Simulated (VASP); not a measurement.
# KCl (Pm-3m) in VASP: a series of runs

Runs on KCl. Level: PBE. Tasks: single point.

Everything below comes from runs of VASP 6.6.1. Logs are shortened: lines on timing, memory, paths and dates and some standing lists are left out, and cuts for length are marked.

## Step 1: The cell of the first run

Symmetry: Pm-3m, No. 221, cubic system. The conventional cell has a = 3.771 Å, b = 3.771 Å, c = 3.771 Å, α = 90.00°, β = 90.00°, γ = 90.00°. Within 4.3 Å of K (site symmetry m-3m) lie 8 Cl at 3.27 Å and 6 K at 3.77 Å. Within 4.3 Å of Cl (site symmetry m-3m) lie 8 K at 3.27 Å and 6 Cl at 3.77 Å.

## Step 2: Single point, PBE

File INCAR:

```
SYSTEM = KCl
  PREC = Accurate
  ENCUT = 500
  EDIFF = 1E-6
  ISMEAR = 0
  SIGMA = 0.01
  LREAL = .False.
  LASPH = .True.
  NELM = 120
  ALGO = Normal
  ISIF = 2
  LWAVE = .False.
  LCHARG = .False.
  GGA = PE
  NBANDS = 15
  GGA_COMPAT = .False.
```

File KPOINTS:

```
regular mesh
0
Gamma
  4 4 4
  0 0 0
```

File POSCAR:

```
KCl
1.0
    3.7708085932      0.0000000000      0.0000000000
    0.0000000000      3.7708085932      0.0000000000
    0.0000000000      0.0000000000      3.7708085932
K Cl
1 1
Direct
    0.0000000000      0.0000000000      0.0000000000
    0.5000000000      0.5000000000      0.5000000000
```

Potentials or basis: VASP PAW PBE potentials, release 64 (K_sv, Cl).

Command:

```console
$ cat potpaw_PBE.64/K_sv/POTCAR potpaw_PBE.64/Cl/POTCAR > POTCAR
$ mpirun -np 1 vasp_std > vasp.out
```

OUTCAR:

```text
SYSTEM = KCl
   PREC = Accurate
   ENCUT = 500
   EDIFF = 1E-6
   ISMEAR = 0
   LREAL = .False.
   LASPH = .True.
   NELM = 120
   ISIF = 2
   GGA = PE

 ion  position               nearest neighbor table
   1  0.000  0.000  0.000-
   2  0.500  0.500  0.500-

  LATTYP: Found a simple cubic cell.
 ALAT       =     3.7708085932

  Lattice vectors:

 A1 = (   3.7708085932,   0.0000000000,   0.0000000000)
 A2 = (   0.0000000000,   3.7708085932,   0.0000000000)
 A3 = (   0.0000000000,   0.0000000000,   3.7708085932)

Analysis of symmetry for initial positions (statically):
=====================================================================
 Subroutine PRICEL returns:
 Original cell was already a primitive cell.

 Routine SETGRP: Setting up the symmetry group for a
 simple cubic supercell.

 Subroutine GETGRP returns: Found 48 space group operations
 (whereof 48 operations were pure point group operations)
 out of a pool of 48 trial point group operations.

The static configuration has the point symmetry O_h .

Analysis of symmetry for dynamics (positions and initial velocities):
=====================================================================
 Subroutine PRICEL returns:
 Original cell was already a primitive cell.

 Routine SETGRP: Setting up the symmetry group for a
 simple cubic supercell.

 Subroutine GETGRP returns: Found 48 space group operations
 (whereof 48 operations were pure point group operations)
 out of a pool of 48 trial point group operations.

The dynamic configuration has the point symmetry O_h .

 Subroutine INISYM returns: Found 48 space group operations
 (whereof 48 operations are pure point group operations),
 and found     1 'primitive' translations

----------------------------------------------------------------------------------------

                                     Primitive cell

  volume of cell :      53.6171

  direct lattice vectors                    reciprocal lattice vectors
     3.770808593  0.000000000  0.000000000     0.265195110  0.000000000  0.000000000
     0.000000000  3.770808593  0.000000000     0.000000000  0.265195110  0.000000000
     0.000000000  0.000000000  3.770808593     0.000000000  0.000000000  0.265195110

  length of vectors
     3.770808593  3.770808593  3.770808593     0.265195110  0.265195110  0.265195110

  position of ions in fractional coordinates (direct lattice)
     0.000000000  0.000000000  0.000000000
     0.500000000  0.500000000  0.500000000

  ion indices of the primitive-cell ions
   primitive index   ion index
                 1           1
                 2           2

----------------------------------------------------------------------------------------

 KPOINTS: regular mesh

Automatic generation of k-mesh.
 Grid dimensions read from file:
 generate k-points for:    4    4    4

 Generating k-lattice:

  Cartesian coordinates                     Fractional coordinates (reciprocal lattice)
     0.066298778  0.000000000  0.000000000     0.250000000  0.000000000  0.000000000
     0.000000000  0.066298778  0.000000000     0.000000000  0.250000000  0.000000000
     0.000000000  0.000000000  0.066298778     0.000000000  0.000000000  0.250000000

  Length of vectors
     0.066298778  0.066298778  0.066298778

  Shift w.r.t. Gamma in fractional coordinates (k-lattice)
     0.000000000  0.000000000  0.000000000

 Subroutine IBZKPT returns following result:
 ===========================================

 Found     10 irreducible k-points:

 Following reciprocal coordinates:
            Coordinates               Weight
  0.000000  0.000000  0.000000      1.000000
  0.250000  0.000000  0.000000      6.000000
  0.500000  0.000000  0.000000      3.000000
  0.250000  0.250000  0.000000     12.000000
  0.500000  0.250000  0.000000     12.000000
  0.500000  0.500000  0.000000      3.000000
  0.250000  0.250000  0.250000      8.000000
  0.500000  0.250000  0.250000     12.000000
  0.500000  0.500000  0.250000      6.000000
  0.500000  0.500000  0.500000      1.000000
   k-points           NKPTS =     10   k-points in BZ     NKDIM =     10   number of bands    NBANDS=     15
   number of dos      NEDOS =    301   number of ions     NIONS =      2
   total plane-waves  NPLWV =  21952
   dimension x,y,z NGX =    28 NGY =   28 NGZ =   28
   dimension x,y,z NGXF=    56 NGYF=   56 NGZF=   56
   ions per type =               1   1
   NGX,Y,Z   is equivalent  to a cutoff of  12.34, 12.34, 12.34 a.u.
   NGXF,Y,Z  is equivalent  to a cutoff of  24.69, 24.69, 24.69 a.u.
 SYSTEM =  KCl
   PREC   = accura    normal or accurate (medium, high low for compatibility)
   ISTART =      0    job   : 0-new  1-cont  2-samecut
   ICHARG =      2    charge: 1-file 2-atom 10-const
   ISPIN  =      1    spin polarized calculation?
   LNONCOLLINEAR =      F non collinear calculations
   LSORBIT =      F    spin-orbit coupling
   LASPH  =      T    aspherical Exc in radial PAW
   ENCUT  =  500.0 eV  36.75 Ry    6.06 a.u.   6.88  6.88  6.88*2*pi/ulx,y,z
   NELM   =    120;   NELMIN=  2; NELMDL= -5     # of ELM steps
   EDIFF  = 0.1E-05   stopping-criterion for ELM
   LREAL  =      F    real-space projection
   EDIFFG = 0.1E-04   stopping-criterion for IOM
   NSW    =      0    number of steps for IOM
   IBRION =     -1    ionic relax: 0-MD 1-quasi-New 2-CG
   NFREE  =      0    steps in history (QN), initial steepest desc. (CG)
   ISIF   =      2    stress and relaxation
   ISYM   =      2    0-nonsym 1-usesym 2-fastsym
   POTIM  = 0.5000    time-step for ionic-motion
   TEBEG  =    0.0;   TEEND  =   0.0 temperature during run
   PSTRESS=    0.0 pullay stress
   NELECT =      16.0000    total number of electrons
   NUPDOWN=      -1.0000    fix difference up-down
   EMIN   =  10.00;   EMAX   =-10.00  energy-range for DOS
   EFERMI =   0.00;   METHOD = LEGACY
   ISMEAR =     0;   SIGMA  =   0.01  broadening in eV -4-tet -1-fermi 0-gaus
   EFERMI_NEDOS =   21; number of points for ismear=-14 and -15
   IALGO  =     38    algorithm
   IMIX   =      4    mixing-type and parameters
     AMIX     =   0.40;   BMIX     =  1.00
     AMIX_MAG =   1.60;   BMIX_MAG =  1.00
  volume/ion in A,a.u.               =      26.81       180.91
  Fermi-wavevector in a.u.,A,eV,Ry     =   1.093991  2.067343 16.283669  1.196816
  Thomas-Fermi vector in A             =   2.230287
   LORBIT       =      0    0 simple, 1 ext, 2 COOP (PROOUT), +10 PAW based schemes
   GGA     = PE    functional components
   LHFCALC =     F    Hartree Fock is set to
   AEXX    =    0.0000 exact exchange contribution
   IVDW    =     0    specifies the selected vdW correction
   LEPSILON=     F    determine dielectric tensor
   LRPA    =     F    only Hartree local field effects (RPA)
 non-spin polarized calculation
 Gauss-broadening in eV      SIGMA  =   0.01
  energy-cutoff  :      500.00
  volume of cell :       53.62
 maximum number of plane-waves:      1406
 NGX is ok and might be reduce to    28
   NGX = 13   NGY = 13   NGZ = 13

 number of electron      16.0000004 magnetization

 Free energy of the ion-electron system (eV)
  ---------------------------------------------------
  ext. energy  EPLUGINS =         0.00000000
  ---------------------------------------------------
  free energy    TOTEN  =        -6.64251591 eV

  energy without entropy =       -6.64251591  energy(sigma->0) =       -6.64251591

 E-fermi :  -0.5049     XC(G=0):  -8.3066

 val. band max:       -0.5574427349   @ k =   0.5000   0.5000   0.0000
 cond. band min:       4.4700934681   @ k =   0.0000   0.0000   0.0000
 fundamental gap:      5.0275362031
 Fermi energy:        -0.5048986853

 k-point     1 :       0.0000    0.0000    0.0000
  band No.  band energies     occupation
      1     -28.5333      2.00000
      2     -13.2282      2.00000
      3     -11.9086      2.00000
      4     -11.9086      2.00000
      5     -11.9086      2.00000
      6      -0.7711      2.00000
      7      -0.7711      2.00000
      8      -0.7711      2.00000
      9       4.4701      0.00000
     10       5.9600      0.00000
     11       5.9600      0.00000
     12      10.2246      0.00000
     13      10.2246      0.00000
     14      10.2246      0.00000
     15      13.2689      0.00000

 k-point     2 :       0.2500    0.0000    0.0000
  band No.  band energies     occupation
      1     -28.5213      2.00000
      2     -13.3222      2.00000
      3     -11.8901      2.00000
      4     -11.8901      2.00000
      5     -11.8335      2.00000
      6      -1.7262      2.00000
      7      -0.7810      2.00000
      8      -0.7810      2.00000
      9       5.7272      0.00000
     10       6.4755      0.00000
     11       7.1379      0.00000
     12      10.0724      0.00000
     13      10.0724      0.00000
     14      10.5107      0.00000
     15      11.3973      0.00000

 k-point     3 :       0.5000    0.0000    0.0000
  band No.  band energies     occupation
      1     -28.5093      2.00000
      2     -13.4195      2.00000
      3     -11.8716      2.00000
      4     -11.8716      2.00000
      5     -11.7463      2.00000
      6      -2.4594      2.00000
      7      -0.7927      2.00000
      8      -0.7927      2.00000
      9       7.3827      0.00000
     10       7.4119      0.00000
     11       7.9860      0.00000
     12       9.5985      0.00000
     13      10.1184      0.00000
     14      10.1184      0.00000
     15      10.8693      0.00000

 k-point     4 :       0.2500    0.2500    0.0000
  band No.  band energies     occupation
      1     -28.5098      2.00000
      2     -13.2610      2.00000
      3     -12.0403      2.00000
      4     -11.8740      2.00000
      5     -11.8019      2.00000
      6      -1.6974      2.00000
      7      -1.3836      2.00000
      8      -0.7302      2.00000
      9       6.3594      0.00000
     10       6.8728      0.00000
     11       7.9519      0.00000
     12       9.2030      0.00000
     13       9.6158      0.00000
     14      10.2849      0.00000
     15      11.6339      0.00000

 k-point     5 :       0.5000    0.2500    0.0000
  band No.  band energies     occupation
      1     -28.4983      2.00000
      2     -13.2192      2.00000
      3     -12.0239      2.00000
      4     -11.9125      2.00000
      5     -11.8577      2.00000
      6      -2.1564      2.00000
      7      -1.3599      2.00000
      8      -0.6788      2.00000
      9       6.5690      0.00000
     10       7.2146      0.00000
     11       8.7759      0.00000
     12       9.1679      0.00000
     13       9.1851      0.00000
     14      10.0600      0.00000
     15      11.7607      0.00000

 k-point     6 :       0.5000    0.5000    0.0000
  band No.  band energies     occupation
      1     -28.4872      2.00000
      2     -12.9288      2.00000
      3     -12.1701      2.00000
      4     -12.1701      2.00000
      5     -11.8437      2.00000
      6      -1.8320      2.00000
      7      -1.8320      2.00000
      8      -0.5574      2.00000
      9       5.6628      0.00000
     10       6.7916      0.00000
     11       8.4282      0.00000
     12       8.4282      0.00000
     13      11.2268      0.00000
     14      11.2268      0.00000
     15      11.8160      0.00000

 k-point     7 :       0.2500    0.2500    0.2500
  band No.  band energies     occupation
      1     -28.4987      2.00000
      2     -13.1587      2.00000
      3     -12.0150      2.00000
      4     -12.0150      2.00000
      5     -11.8329      2.00000
      6      -1.5169      2.00000
      7      -1.4145      2.00000
      8      -1.4145      2.00000
      9       7.3095      0.00000
     10       7.8440      0.00000
     11       7.8440      0.00000
     12       8.5633      0.00000
     13       9.1616      0.00000
     14       9.1616      0.00000
     15      13.1876      0.00000

 k-point     8 :       0.5000    0.2500    0.2500
  band No.  band energies     occupation
      1     -28.4876      2.00000
      2     -13.0596      2.00000
      3     -12.0110      2.00000
      4     -12.0002      2.00000
      5     -11.9894      2.00000
      6      -2.0313      2.00000
      7      -1.4478      2.00000
      8      -1.2613      2.00000
      9       7.2148      0.00000
     10       7.7061      0.00000
     11       7.9290      0.00000
     12       9.2733      0.00000
     13       9.4110      0.00000
     14       9.6936      0.00000
     15      12.0648      0.00000

 k-point     9 :       0.5000    0.5000    0.2500
  band No.  band energies     occupation
      1     -28.4768      2.00000
      2     -12.8501      2.00000
      3     -12.1376      2.00000
      4     -12.1376      2.00000
      5     -11.9763      2.00000
      6      -1.9122      2.00000
      7      -1.9122      2.00000
      8      -1.3523      2.00000
      9       6.7541      0.00000
     10       8.2307      0.00000
     11       8.3321      0.00000
     12       8.3321      0.00000
     13      10.4003      0.00000
     14      10.4003      0.00000
     15      11.8770      0.00000

 k-point    10 :       0.5000    0.5000    0.5000
  band No.  band energies     occupation
      1     -28.4663      2.00000
      2     -12.7683      2.00000
      3     -12.1048      2.00000
      4     -12.1048      2.00000
      5     -12.1048      2.00000
      6      -1.9948      2.00000
      7      -1.9948      2.00000
      8      -1.9948      2.00000
      9       8.4210      0.00000
     10       8.4210      0.00000
     11       8.4210      0.00000
     12       9.5626      0.00000
     13       9.5626      0.00000
     14       9.5626      0.00000
     15      11.9323      0.00000

------------------------ aborting loop because EDIFF is reached ----------------------------------------

  FORCE on cell =-STRESS in cart. coord.  units (eV):
  Direction    XX          YY          ZZ          XY          YZ          ZX
  --------------------------------------------------------------------------------------
  -------------------------------------------------------------------------------------
  Total        0.3735803      0.3735803      0.3735803      0.0000000      0.0000000      0.0000000
  in kB       11.1632607     11.1632607     11.1632607      0.0000000      0.0000000      0.0000000
  external PRESSURE =      11.1632607 kB  Pullay stress =       0.0000000 kB

 VOLUME and BASIS-vectors are now :
 -----------------------------------------------------------------------------
  energy-cutoff  :      500.00
  volume of cell :       53.62
      direct lattice vectors                 reciprocal lattice vectors
     3.770808593  0.000000000  0.000000000     0.265195110  0.000000000  0.000000000
     0.000000000  3.770808593  0.000000000     0.000000000  0.265195110  0.000000000
     0.000000000  0.000000000  3.770808593     0.000000000  0.000000000  0.265195110

 POSITION                                       TOTAL-FORCE (eV/Angst)
 -----------------------------------------------------------------------------------
      0.00000      0.00000      0.00000         0.000000      0.000000      0.000000
      1.88540      1.88540      1.88540         0.000000      0.000000      0.000000
 -----------------------------------------------------------------------------------
    total drift:                               -0.000000      0.000000      0.000000

  FREE ENERGIE OF THE ION-ELECTRON SYSTEM (eV)
  ---------------------------------------------------
  free  energy   TOTEN  =        -6.6425159102 eV

  energy  without entropy=       -6.6425159102  energy(sigma->0) =       -6.64251591
```

Run time: 13 s. Hardware: 1 thread of Intel Xeon 8259CL, shared host; peak memory 0.15 GiB.

Results:

```yaml
Free_energy: -6.6425 eV
Pressure: 1.1 GPa
Band_gap_on_the_k_mesh: 5.03 eV (least direct gap 5.24 eV)
```

Levels at points of the mesh, in eV from the valence-band top:
```tsv
k point	band 5	band 6	band 7	band 8	band 9	band 10	band 11	band 12
(0.00, 0.00, 0.00)	-11.35	-0.21	-0.21	-0.21	5.03	6.52	6.52	10.78
(0.50, 0.00, 0.00)	-11.19	-1.90	-0.24	-0.24	7.94	7.97	8.54	10.16
(0.50, 0.50, 0.00)	-11.29	-1.27	-1.27	0.00	6.22	7.35	8.99	8.99
(0.50, 0.50, 0.50)	-11.55	-1.44	-1.44	-1.44	8.98	8.98	8.98	10.12
```

A k mesh can miss the band edges.

## Step 3: Single point, PBE

File INCAR:

```
SYSTEM = KCl
PREC     = Accurate       ! precision mode
ENCUT    = 500            ! plane-wave cutoff, eV
EDIFF    = 1E-6           ! SCF threshold, eV
ISMEAR   = 0              ! smearing method
SIGMA    = 0.01           ! smearing width, eV
LREAL    = .False.        ! projectors in reciprocal space
LASPH    = .True.         ! aspherical terms in the spheres
NELM     = 120            ! most SCF steps
ALGO     = Normal         ! electronic algorithm
ISIF     = 2              ! what is computed and relaxed
LWAVE    = .False.        ! write WAVECAR
LCHARG   = .False.        ! write CHGCAR
GGA      = PE             ! functional
NBANDS   = 15             ! bands
GGA_COMPAT= .False.
```

File KPOINTS:

```
regular mesh
0
Gamma
  8 8 8
  0 0 0
```

POSCAR is that of step 2.

Potentials or basis: VASP PAW PBE potentials, release 64 (K_sv, Cl).

Command:

```console
$ cat potpaw_PBE.64/K_sv/POTCAR potpaw_PBE.64/Cl/POTCAR > POTCAR
$ mpirun -np 1 vasp_std > vasp.out
```

It took 34 s on 1 thread of Intel Xeon 8259CL, shared host; peak memory 0.16 GiB.

It converged, with:

```
Free energy            : -6.6448 eV
Pressure               : 1.1 GPa
Band gap on the k mesh : 5.03 eV (least direct gap 5.24 eV)
```

Levels at points of the mesh, in eV from the valence-band top:
| k point | band 6 | band 7 | band 8 | band 9 | band 10 | band 11 |
| --- | --- | --- | --- | --- | --- | --- |
| (0.00, 0.00, 0.00) | -0.21 | -0.21 | -0.21 | 5.03 | 6.52 | 6.52 |
| (0.50, 0.00, 0.00) | -1.90 | -0.24 | -0.24 | 7.94 | 7.97 | 8.55 |
| (0.50, 0.50, 0.00) | -1.27 | -1.27 | 0.00 | 6.22 | 7.35 | 8.99 |
| (0.50, 0.50, 0.50) | -1.44 | -1.44 | -1.44 | 8.98 | 8.98 | 8.98 |

A k mesh can miss the band edges. As with any semilocal functional, this PBE gap is likely too small.
